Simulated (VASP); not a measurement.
Input of a VASP 6.6.1 run:

Contents of INCAR:

```
PREC = Accurate
ENCUT = 410
EDIFF = 1E-6
ISMEAR = 0
SIGMA = 0.03
LREAL = False
LASPH = True
NELM = 120
ALGO = Normal
ISIF = 2
LWAVE = False
LCHARG = False
LDIPOL = True
IDIPOL = 3
DIPOL = 0.5 0.5 0.292
GGA = PE
NBANDS = 21
GGA_COMPAT = False
NELMDL = -8
```

Contents of KPOINTS:

```
regular mesh
0
Gamma
  12 12 1
```

The input POSCAR:

```
Ge
1.0
    4.0436245816      0.0000000000      0.0000000000
   -2.0218122908      3.5018816111      0.0000000000
    0.0000000000      0.0000000000     25.1599999975
Ge
2
Direct
    0.3333333333      0.6666666667      0.2782496617
    0.6666666667      0.3333333333      0.3052161571
```

Potentials or basis: VASP PAW PBE potentials, release 64 (Ge_d).

The run is started by

```sh
$ cat potpaw_PBE.64/Ge_d/POTCAR > POTCAR
$ mpirun -np 1 vasp_std > vasp.out
```

**Question.** Estimate the band gap on the k mesh.

**Answer.** Zero (filled and empty bands touch).

Time and hardware: the PBE single point behind this (2 atoms in its input) needed 2.8 min on one MPI rank of Intel Xeon (Emerald Rapids). The host was shared with other jobs.
